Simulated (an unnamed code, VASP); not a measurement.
# LiNbO3 in VASP and in the unnamed code

Contents of INCAR:

```
SYSTEM = LiNbO3
PREC = Accurate ; ENCUT = 520
EDIFF = 1E-6 ; ISMEAR = 0
SIGMA = 0.05 ; LREAL = .False.
LASPH = .True. ; NELM = 60
ALGO = Normal ; ISIF = 2
LWAVE = .False. ; LCHARG = .True.
GGA = PE ; LELF = .True.
LVHAR = .True. ; NBANDS = 45
```

Contents of KPOINTS:

```
regular mesh
0
Gamma
  6 6 6
  0 0 0
```

File POSCAR:

```
LiNbO3
1.0
    2.4287000000      1.4022105988      4.6751000000
   -2.4287000000      1.4022105988      4.6751000000
    0.0000000000     -2.8044211975      4.6751000000
Li Nb O
2 2 6
Direct
    0.2500000000      0.2500000000      0.2500000000
    0.7500000000      0.7500000000      0.7500000000
    0.0000000000      0.0000000000      0.0000000000
    0.5000000000      0.5000000000      0.5000000000
    0.1303353734      0.3696646266      0.7500000000
    0.7500000000      0.1303353734      0.3696646266
    0.3696646266      0.7500000000      0.1303353734
    0.8696646266      0.6303353734      0.2500000000
    0.2500000000      0.8696646266      0.6303353734
    0.6303353734      0.2500000000      0.8696646266
```

Input for the unnamed code:

```yaml
crystal:
  lattice:
    - [2.4287, 1.4022105988, 4.6751]
    - [-2.4287, 1.4022105988, 4.6751]
    - [0.0, -2.8044211975, 4.6751]
  atoms:
    - { symbol: Li, position: [0.25, 0.25, 0.25] }
    - { symbol: Li, position: [0.75, 0.75, 0.75] }
    - { symbol: Nb, position: [0.0, 0.0, 0.0] }
    - { symbol: Nb, position: [0.5, 0.5, 0.5] }
    - { symbol: O, position: [0.1303353734, 0.3696646266, 0.75] }
    - { symbol: O, position: [0.75, 0.1303353734, 0.3696646266] }
    - { symbol: O, position: [0.3696646266, 0.75, 0.1303353734] }
    - { symbol: O, position: [0.8696646266, 0.6303353734, 0.25] }
    - { symbol: O, position: [0.25, 0.8696646266, 0.6303353734] }
    - { symbol: O, position: [0.6303353734, 0.25, 0.8696646266] }
basis:
  ecutwfc: 520.0
kpoints:
  mp_grid: { grid: [6, 6, 6] }
hamiltonian:
  xc: pbe
  pseudopotentials: { kind: paw, paw: { folder: soft_1 } }
scf:
  occupations: { method: gaussian, width: 0.05 }
output:
  forces: true
  stress: true
  eigenvalues: true
```

Alike in both runs: task single point; functional PBE; k mesh 6 × 6 × 6; occupations gaussian, width 0.05 eV; no spin polarisation.

|  | VASP | unnamed code |
| --- | --- | --- |
| version | VASP 6.6.1 | unnamed code |
| potentials or method | VASP PAW PBE potentials, release 64 (Li_sv, Nb_sv, O) | scalar-relativistic, plane waves, PAW |
| plane-wave cutoff (eV) | 520 | 520 |
| valence electrons in the cell | 68 | 68 |

VASP gave:

- gap on the k mesh at the Fermi level (eV): 2.72
- least direct gap on the mesh (eV): 2.86
- rms of the force components (eV/Å): 0.515

Q: Estimate the unnamed code's values.

A: gap on the k mesh at the Fermi level (eV): 2.74; least direct gap on the mesh (eV): 2.88; rms of the force components (eV/Å): 0.536.

Atom by atom the forces differ by 0.021 eV/Å (rms over components).

Noted on VASP's run: the cutoff is under 1.25 times that of the potentials, so the pressure is a little rough.

How long it took:

- unnamed code: 10 s of wall time on 2 threads of an Arm Neoverse N1, started by `dft run input.yaml --threads 2 --pin off --max-ram 4096MiB --backend cpu --events-out ev --progress --plain --runs-dir out`.

Each time is that of a single run on a shared host, so it is rough. A run may also have computed things that aren't shown. The unnamed code was a development build. These times show the scale of the cost.
